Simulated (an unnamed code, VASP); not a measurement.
**Two plane-wave programs on TaAu2**

INCAR

```
SYSTEM = TaAu2
  PREC = Accurate
  ENCUT = 520
  EDIFF = 1E-7
  ISMEAR = 0
  SIGMA = 0.1
  LREAL = .False.
  LASPH = .True.
  NELM = 100
  ALGO = Fast
  ISIF = 2
  LWAVE = .False.
  LCHARG = .True.
  GGA = PE
  LELF = .True.
  LVHAR = .True.
  NBANDS = 42
```

KPOINTS

```
Automatic mesh
0
Gamma
  6 6 6
  0 0 0
```

POSCAR

```
TaAu2
1.0
   -1.9821054806      1.9821054806      6.8917317558
    1.9821054806     -1.9821054806      6.8917317558
    1.9821054806      1.9821054806     -6.8917317558
Ta Au
2 4
Direct
    0.0000000000      0.0000000000      0.0000000000
    0.7500000000      0.2500000000      0.5000000000
    0.4165000000      0.4165000000      0.0000000000
    0.1665000000      0.6665000000      0.5000000000
    0.3335000000      0.8335000000      0.5000000000
    0.5835000000      0.5835000000      0.0000000000
```

Input for the unnamed code:

```yaml
crystal:
  lattice:
    - [-1.9821054806, 1.9821054806, 6.8917317558]
    - [1.9821054806, -1.9821054806, 6.8917317558]
    - [1.9821054806, 1.9821054806, -6.8917317558]
  atoms:
    - { symbol: Ta, position: [0.0, 0.0, 0.0] }
    - { symbol: Ta, position: [0.75, 0.25, 0.5] }
    - { symbol: Au, position: [0.4165, 0.4165, 0.0] }
    - { symbol: Au, position: [0.1665, 0.6665, 0.5] }
    - { symbol: Au, position: [0.3335, 0.8335, 0.5] }
    - { symbol: Au, position: [0.5835, 0.5835, 0.0] }
basis:
  ecutwfc: 420
kpoints:
  mp_grid: { grid: [6, 6, 6] }
hamiltonian:
  xc: pbe
scf:
  occupations: { method: gaussian, width: 0.1 }
  lower_state_search: "off"
output:
  forces: true
  stress: true
  eigenvalues: true
```

Alike in both runs: task single point; functional PBE; k mesh 6 × 6 × 6; occupations gaussian, width 0.1 eV; no spin polarisation.

|  | VASP | unnamed code |
| --- | --- | --- |
| version | VASP 6.6.1 | unnamed code |
| potentials or method | VASP PAW PBE potentials, release 64 (Ta_pv, Au) | scalar-relativistic, plane waves, PAW |
| plane-wave cutoff (eV) | 520 | 420 |
| valence electrons in the cell | 66 | 102 |

|  | VASP | unnamed code | unnamed code less VASP |
| --- | --- | --- | --- |
| gap on the k mesh at the Fermi level (eV) | none | none | - |
| rms of the force components (eV/Å) | 0.214 | 0.219 | +0.0043 |

Atom by atom the forces differ by 0.004 eV/Å (rms over components). A gap of «none» marks a metal or a gap that the smearing closes. VASP's potentials hold 66 valence electrons a cell and the unnamed code's 102, so a difference there can come from the potentials and not from the codes.

The k mesh is coarse, so the values compare programs but aren't converged. Spin-orbit coupling is off throughout.

Time and hardware:

|  | unnamed code | VASP |
| --- | --- | --- |
| wall time | 7.9 s | not given |
| run on | 1 thread | 1 core |
| processor | Intel Xeon Platinum 8488C (Sapphire Rapids) | AMD EPYC 9R45 (Zen 5) |
| launch command | `dft run input.yaml --threads 1 --pin off --max-ram 2560MiB --backend cpu --events-out ev --progress --plain --runs-dir out` | `mpirun -np 1 vasp_std > vasp.out` |

Each time is that of a single run on a shared host, so it is rough. A run may also have computed things that aren't shown. The unnamed code was a development build. These times show the scale of the cost.
